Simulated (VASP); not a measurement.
# CaTaO6 (R-3m) in VASP: single point with PBE

Aim: the single point of CaTaO6 with PBE.

All numbers are computed with VASP 6.6.1; they aren't measurements. Logs are shortened: lines on timing, memory, paths and dates and some standing lists are left out, and cuts for length are marked.

### Step 1. The cell of the first run

It takes space group R-3m (No. 166, trigonal). The conventional cell has a = 4.387 Å, b = 4.387 Å, c = 13.874 Å, α = 90.00°, β = 90.00°, γ = 120.00°. Within 2.9 Å of Ca (site symmetry -3m) lie 12 O at 2.19 to 2.64 Å. Within 2.9 Å of Ta (site symmetry -3m) lie 12 O at 2.19 to 2.64 Å. O (site symmetry 2/m) has 8 O at 2.19 to 2.64 Å and 2 Ta at 2.19 Å and 2 Ca at 2.64 Å within 2.9 Å. Within 2.9 Å of O (site symmetry 2/m) lie 8 O at 2.19 to 2.64 Å and 2 Ca at 2.19 Å and 2 Ta at 2.64 Å.

The cell was generated, and may not be a known phase.

### Step 2. Single point, PBE

The input, INCAR:

```
SYSTEM = CaTaO6
PREC = Accurate
ENCUT = 600
EDIFF = 1E-6
ISMEAR = 0
SIGMA = 0.2
LREAL = .FALSE.
LASPH = .TRUE.
NELM = 120
ALGO = Normal
ISIF = 2
LWAVE = .FALSE.
LCHARG = .TRUE.
GGA = PE
LELF = .TRUE.
LVHAR = .TRUE.
NBANDS = 38
GGA_COMPAT = .FALSE.
```

The input, KPOINTS:

```
Automatic mesh
0
G
  4 4 4
  0 0 0
```

The input, POSCAR:

```
CaTaO6
1.0
    2.1934520180      1.2663901115      4.6246777070
   -2.1934520180      1.2663901115      4.6246777070
    0.0000000000     -2.5327802276      4.6246777058
Ca Ta O
1 1 6
Direct
    0.5000000000      0.5000000000      0.5000000000
    0.0000000000      0.0000000000      0.0000000000
    0.5000000000      0.5000000000      0.0000000000
    0.0000000000      0.5000000000      0.5000000000
    0.5000000000      0.0000000000      0.5000000000
    0.0000000000      0.0000000000      0.5000000000
    0.5000000000      0.0000000000      0.0000000000
    0.0000000000      0.5000000000      0.0000000000
```

Potentials or basis: VASP PAW PBE potentials, release 64 (Ca_sv, Ta_pv, O).

Started as:

```
$ cat potpaw_PBE.64/Ca_sv/POTCAR potpaw_PBE.64/Ta_pv/POTCAR potpaw_PBE.64/O/POTCAR > POTCAR
$ mpirun -np 1 vasp_std > vasp.out
```

OUTCAR:

```text
SYSTEM = CaTaO6
   PREC = Accurate
   ENCUT = 600
   EDIFF = 1E-6
   ISMEAR = 0
   LREAL = .FALSE.
   LASPH = .TRUE.
   NELM = 120
   ISIF = 2
   GGA = PE

 ion  position               nearest neighbor table
   1  0.500  0.500  0.500-   7 2.19   8 2.19   7 2.19   8 2.19   6 2.19   6 2.19
   2  0.000  0.000  0.000-   4 2.19   5 2.19   4 2.19   5 2.19   3 2.19   3 2.19   8 2.64   7 2.64
                             8 2.64   7 2.64   6 2.64   6 2.64
   3  0.500  0.500  0.000-   2 2.19   2 2.19
   4  0.000  0.500  0.500-   2 2.19   2 2.19
   5  0.500  0.000  0.500-   2 2.19   2 2.19
   6  0.000  0.000  0.500-   1 2.19   1 2.19   2 2.64   2 2.64
   7  0.500  0.000  0.000-   1 2.19   1 2.19   2 2.64   2 2.64
   8  0.000  0.500  0.000-   1 2.19   1 2.19   2 2.64   2 2.64

  LATTYP: Found a trigonal (rhomboedric) cell.
 ALAT       =     5.2728189390
 COS(alpha) =     0.6539008316

  Lattice vectors:

 A1 = (   2.1934520180,   1.2663901115,   4.6246777070)
 A2 = (  -2.1934520180,   1.2663901115,   4.6246777070)
 A3 = (   0.0000000000,  -2.5327802276,   4.6246777058)

Analysis of symmetry for initial positions (statically):
=====================================================================
 Subroutine PRICEL returns:
 Original cell was already a primitive cell.

 Routine SETGRP: Setting up the symmetry group for a
 trigonal (rhombohedral) supercell.

 Subroutine GETGRP returns: Found 12 space group operations
 (whereof 12 operations were pure point group operations)
 out of a pool of 12 trial point group operations.

The static configuration has the point symmetry D_3d.

Analysis of symmetry for dynamics (positions and initial velocities):
=====================================================================
 Subroutine PRICEL returns:
 Original cell was already a primitive cell.

 Routine SETGRP: Setting up the symmetry group for a
 trigonal (rhombohedral) supercell.

 Subroutine GETGRP returns: Found 12 space group operations
 (whereof 12 operations were pure point group operations)
 out of a pool of 12 trial point group operations.

The dynamic configuration has the point symmetry D_3d.

 Subroutine INISYM returns: Found 12 space group operations
 (whereof 12 operations are pure point group operations),
 and found     1 'primitive' translations

----------------------------------------------------------------------------------------

                                     Primitive cell

  volume of cell :      77.0776

  direct lattice vectors                    reciprocal lattice vectors
     2.193452018  1.266390112  4.624677707     0.227951191  0.131607681  0.072077095
    -2.193452018  1.266390112  4.624677707    -0.227951191  0.131607681  0.072077095
     0.000000000 -2.532780228  4.624677706     0.000000000 -0.263215363  0.072077095

  length of vectors
     5.272818939  5.272818939  5.272818939     0.272905542  0.272905542  0.272905542

  position of ions in fractional coordinates (direct lattice)
     0.500000000  0.500000000  0.500000000
     0.000000000  0.000000000  0.000000000
     0.500000000  0.500000000  0.000000000
     1.000000000  0.500000000  0.500000000
     0.500000000  1.000000000  0.500000000
     0.000000000  0.000000000  0.500000000
     0.500000000  1.000000000  0.000000000
     1.000000000  0.500000000  0.000000000

  ion indices of the primitive-cell ions
   primitive index   ion index
                 1           1
                 2           2
                 3           3
                 4           4
                 5           5
                 6           6
                 7           7
                 8           8

----------------------------------------------------------------------------------------

 KPOINTS: Automatic mesh

Automatic generation of k-mesh.
 Grid dimensions read from file:
 generate k-points for:    4    4    4

 Generating k-lattice:

  Cartesian coordinates                     Fractional coordinates (reciprocal lattice)
     0.056987798  0.032901920  0.018019274     0.250000000 -0.000000000  0.000000000
    -0.056987798  0.032901920  0.018019274    -0.000000000  0.250000000  0.000000000
     0.000000000 -0.065803841  0.018019274     0.000000000  0.000000000  0.250000000

  Length of vectors
     0.068226386  0.068226386  0.068226386

  Shift w.r.t. Gamma in fractional coordinates (k-lattice)
     0.000000000  0.000000000  0.000000000

 Subroutine IBZKPT returns following result:
 ===========================================

 Found     13 irreducible k-points:

 Following reciprocal coordinates:
            Coordinates               Weight
  0.000000  0.000000  0.000000      1.000000
  0.250000  0.000000 -0.000000      6.000000
  0.500000  0.000000 -0.000000      3.000000
  0.250000  0.250000 -0.000000      6.000000
  0.500000  0.250000 -0.000000     12.000000
 -0.250000  0.250000  0.000000      6.000000
  0.500000  0.500000 -0.000000      3.000000
  0.250000  0.250000  0.250000      2.000000
  0.500000  0.250000  0.250000      6.000000
 -0.250000  0.250000  0.250000      6.000000
  0.500000  0.500000  0.250000      6.000000
 -0.250000  0.500000  0.250000      6.000000
  0.500000  0.500000  0.500000      1.000000
   k-points           NKPTS =     13   k-points in BZ     NKDIM =     13   number of bands    NBANDS=     38
   number of dos      NEDOS =    301   number of ions     NIONS =      8
   total plane-waves  NPLWV =  74088
   dimension x,y,z NGX =    42 NGY =   42 NGZ =   42
   dimension x,y,z NGXF=    84 NGYF=   84 NGZF=   84
   ions per type =               1   1   6
   NGX,Y,Z   is equivalent  to a cutoff of  13.24, 13.24, 13.24 a.u.
   NGXF,Y,Z  is equivalent  to a cutoff of  26.48, 26.48, 26.48 a.u.
 SYSTEM =  CaTaO6
   PREC   = accura    normal or accurate (medium, high low for compatibility)
   ISTART =      0    job   : 0-new  1-cont  2-samecut
   ICHARG =      2    charge: 1-file 2-atom 10-const
   ISPIN  =      1    spin polarized calculation?
   LNONCOLLINEAR =      F non collinear calculations
   LSORBIT =      F    spin-orbit coupling
   LASPH  =      T    aspherical Exc in radial PAW
   ENCUT  =  600.0 eV  44.10 Ry    6.64 a.u.  10.53 10.53 10.53*2*pi/ulx,y,z
   NELM   =    120;   NELMIN=  2; NELMDL= -5     # of ELM steps
   EDIFF  = 0.1E-05   stopping-criterion for ELM
   LREAL  =      F    real-space projection
   EDIFFG = 0.1E-04   stopping-criterion for IOM
   NSW    =      0    number of steps for IOM
   IBRION =     -1    ionic relax: 0-MD 1-quasi-New 2-CG
   NFREE  =      0    steps in history (QN), initial steepest desc. (CG)
   ISIF   =      2    stress and relaxation
   ISYM   =      2    0-nonsym 1-usesym 2-fastsym
   POTIM  = 0.5000    time-step for ionic-motion
   TEBEG  =    0.0;   TEEND  =   0.0 temperature during run
   PSTRESS=    0.0 pullay stress
   NELECT =      57.0000    total number of electrons
   NUPDOWN=      -1.0000    fix difference up-down
   EMIN   =  10.00;   EMAX   =-10.00  energy-range for DOS
   EFERMI =   0.00;   METHOD = LEGACY
   ISMEAR =     0;   SIGMA  =   0.20  broadening in eV -4-tet -1-fermi 0-gaus
   EFERMI_NEDOS =   21; number of points for ismear=-14 and -15
   IALGO  =     38    algorithm
   IMIX   =      4    mixing-type and parameters
     AMIX     =   0.40;   BMIX     =  1.00
     AMIX_MAG =   1.60;   BMIX_MAG =  1.00
  volume/ion in A,a.u.               =       9.63        65.02
  Fermi-wavevector in a.u.,A,eV,Ry     =   1.480438  2.797623 29.819857  2.191698
  Thomas-Fermi vector in A             =   2.594472
   LORBIT       =      0    0 simple, 1 ext, 2 COOP (PROOUT), +10 PAW based schemes
   GGA     = PE    functional components
   LHFCALC =     F    Hartree Fock is set to
   AEXX    =    0.0000 exact exchange contribution
   IVDW    =     0    specifies the selected vdW correction
   LEPSILON=     F    determine dielectric tensor
   LRPA    =     F    only Hartree local field effects (RPA)
 non-spin polarized calculation
 Gauss-broadening in eV      SIGMA  =   0.20
  energy-cutoff  :      600.00
  volume of cell :       77.08
 maximum number of plane-waves:      2588
   NGX = 21   NGY = 21   NGZ = 21

 number of electron      57.0000008 magnetization

 Free energy of the ion-electron system (eV)
  ---------------------------------------------------
  ext. energy  EPLUGINS =         0.00000000
  ---------------------------------------------------
  free energy    TOTEN  =       -49.82257072 eV

  energy without entropy =      -49.77747312  energy(sigma->0) =      -49.80002192

 E-fermi :   4.3976     XC(G=0): -12.1273

 val. band max:        4.1516058456   @ k =   0.2500   0.0000  -0.0000
 cond. band min:       4.5171772902   @ k =   0.5000   0.5000   0.5000
 fundamental gap:      0.3655714446
 Fermi energy:         4.3976017835

 k-point     1 :       0.0000    0.0000    0.0000
  band No.  band energies     occupation
      1     -32.7193      2.00000
      2     -32.4521      2.00000
      3     -32.3027      2.00000
      4     -32.3027      2.00000
      5     -15.8013      2.00000
      6     -14.3577      2.00000
[... 30 lines left out ...]
     37      10.0135      0.00000
     38      11.9408      0.00000

 k-point     2 :       0.2500    0.0000   -0.0000
  band No.  band energies     occupation
      1     -32.7174      2.00000
      2     -32.4507      2.00000
      3     -32.3159      2.00000
      4     -32.3074      2.00000
      5     -15.7315      2.00000
      6     -14.8555      2.00000
[... 30 lines left out ...]
     37      11.6969      0.00000
     38      11.9895      0.00000
[... 408 lines left out ...]
     37      12.6814      0.00000
     38      12.9468      0.00000

 k-point    13 :       0.5000    0.5000    0.5000
  band No.  band energies     occupation
      1     -32.7353      2.00000
      2     -32.4368      2.00000
      3     -32.3030      2.00000
      4     -32.3030      2.00000
      5     -15.8807      2.00000
      6     -14.6107      2.00000
[... 30 lines left out ...]
     37      11.8296      0.00000
     38      12.1953      0.00000

------------------------ aborting loop because EDIFF is reached ----------------------------------------

  FORCE on cell =-STRESS in cart. coord.  units (eV):
  Direction    XX          YY          ZZ          XY          YZ          ZX
  --------------------------------------------------------------------------------------
  -------------------------------------------------------------------------------------
  Total        0.3595691      0.3595691      0.0188661      0.0000000      0.0000000      0.0000000
  in kB        7.4741975      7.4741975      0.3921601      0.0000000      0.0000000      0.0000000
  external PRESSURE =       5.1135184 kB  Pullay stress =       0.0000000 kB

 VOLUME and BASIS-vectors are now :
 -----------------------------------------------------------------------------
  energy-cutoff  :      600.00
  volume of cell :       77.08
      direct lattice vectors                 reciprocal lattice vectors
     2.193452018  1.266390112  4.624677707     0.227951191  0.131607681  0.072077095
    -2.193452018  1.266390112  4.624677707    -0.227951191  0.131607681  0.072077095
     0.000000000 -2.532780228  4.624677706     0.000000000 -0.263215363  0.072077095

 POSITION                                       TOTAL-FORCE (eV/Angst)
 -----------------------------------------------------------------------------------
      0.00000     -0.00000      6.93702        -0.000000     -0.000000     -0.000000
      0.00000      0.00000      0.00000        -0.000000      0.000000     -0.000000
      0.00000      1.26639      4.62468        -0.000000     -0.000000      0.000000
     -1.09673     -0.63320      4.62468        -0.000000      0.000000      0.000000
      1.09673     -0.63320      4.62468        -0.000000      0.000000     -0.000000
      0.00000     -1.26639      2.31234         0.000000     -0.000000      0.000000
      1.09673      0.63320      2.31234        -0.000000     -0.000000      0.000000
     -1.09673      0.63320      2.31234         0.000000      0.000000     -0.000000
 -----------------------------------------------------------------------------------
    total drift:                               -0.000000      0.000000     -0.000000

  FREE ENERGIE OF THE ION-ELECTRON SYSTEM (eV)
  ---------------------------------------------------
  free  energy   TOTEN  =       -49.8225707220 eV

  energy  without entropy=      -49.7774731156  energy(sigma->0) =      -49.80002192
```

Run time: 1.9 min. Hardware: 1 thread of Intel Xeon 8481C, shared host; peak memory 0.27 GiB.

Results:

```yaml
Free_energy: -49.8226 eV
Pressure: 0.5 GPa
Band_gap_on_the_k_mesh: zero (an odd number of electrons rules out a gap without spin polarisation)
```

Levels at points of the mesh, in eV from the Fermi level:
```tsv
k point	band 26	band 27	band 28	band 29	band 30	band 31
(0.00, 0.00, 0.00)	-0.51	0.20	0.23	0.23	0.87	0.96
(0.50, 0.00, 0.00)	-1.46	-1.15	-1.11	-1.03	0.54	0.97
(0.50, 0.50, 0.00)	-1.85	-1.82	-1.57	-0.49	0.51	0.96
(0.50, 0.50, 0.50)	-1.13	0.12	0.95	0.95	1.32	1.32
```

Caveat: the k points lie up to 0.43 Å⁻¹ apart, too coarse for converged energies and pressures of a metal; spin-orbit coupling is left out, which moves the levels of the heavy elements; an odd number of electrons without spin polarisation forces a metal; a magnetic or distorted state may lie lower.

The gap in the log of VASP goes by the Fermi energy; the results here count the filled bands.